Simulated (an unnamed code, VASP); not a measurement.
## One calculation of Ge, two programs

Contents of POSCAR:

```
Ge
1.0
    1.3971490000     -2.6005160000      0.0000000000
    1.3971490000      2.6005160000      0.0000000000
    0.0000000000      0.0000000000      2.6982310000
Ge
1
Direct
    0.5000000000      0.5000000000      0.0000000000
```

The input INCAR.step1:

```
ALGO = Normal
EDIFF = 1E-5
ENCUT = 500
GGA = PE
GGA_COMPAT = F
ISIF = 2
ISMEAR = -1
KPAR = 8
LASPH = T
LCHARG = F
LREAL = F
LWAVE = T
NBANDS = 13
NELM = 120
PREC = Accurate
SIGMA = 0.05
```

Contents of INCAR.step2:

```
AEXX = 0.25
ALGO = Normal
EDIFF = 1E-6
ENCUT = 500
GGA = PE
GGA_COMPAT = F
ISIF = 2
ISMEAR = -1
ISTART = 1
KPAR = 8
LASPH = T
LCHARG = F
LHFCALC = T
LREAL = F
LWAVE = F
NBANDS = 13
NELM = 120
PREC = Accurate
PRECFOCK = Normal
SIGMA = 0.05
```

KPOINTS

```
k-points
0
Gamma
  6 6 6
```

input.yaml

```yaml
crystal:
  lattice:
    - [1.397149, -2.600516, 0.0]
    - [1.397149, 2.600516, 0.0]
    - [0.0, 0.0, 2.698231]
  atoms:
    - { symbol: Ge, position: [0.5, 0.5, 0.0] }
hamiltonian:
  xc: pbe0
  pseudopotentials: { kind: paw }
kpoints:
  mp_grid: { grid: [6, 6, 6] }
scf:
  occupations: { method: fermi_dirac, width: 0.05 }
output:
  forces: true
  stress: true
  eigenvalues: true
```

Alike in both runs: task single point; functional PBE0; k mesh 6 × 6 × 6; occupations fermi-dirac, width 0.05 eV; no spin polarisation.

```csv
,VASP,unnamed code
version,VASP 6.6.1,unnamed code
potentials or method,"VASP PAW PBE potentials, release 64 (Ge_d)",unnamed-code PAW
plane-wave cutoff (eV),500,420
valence electrons in the cell,14,14
```

The unnamed code gave:

| Property | Result |
| --- | --- |
| gap on the k mesh at the Fermi level (eV) | none |
| pressure (GPa) | -3.3 |
| traceless stress, the component that is largest in VASP (GPa) | 7.01 |

Q: Which values does VASP return?

A: gap on the k mesh at the Fermi level (eV): none; pressure (GPa): -3.3; traceless stress, the component that is largest in VASP (GPa): 7.05.

A gap of «none» marks a metal or a gap that the smearing closes.

The k mesh is coarse, so the values compare programs but aren't converged.

How long it took:

- unnamed code: 73 s of wall time on 2 threads of an Intel Xeon at 2.5 GHz (Skylake/Cascade Lake), started by `dft run input.yaml --threads 2 --pin off --max-ram 5632MiB --backend cpu --events-out ev --progress --plain --runs-dir out`.

Each time is that of a single run on a shared host, so it is rough. A time includes anything else that the run computed. The unnamed code was a development build.
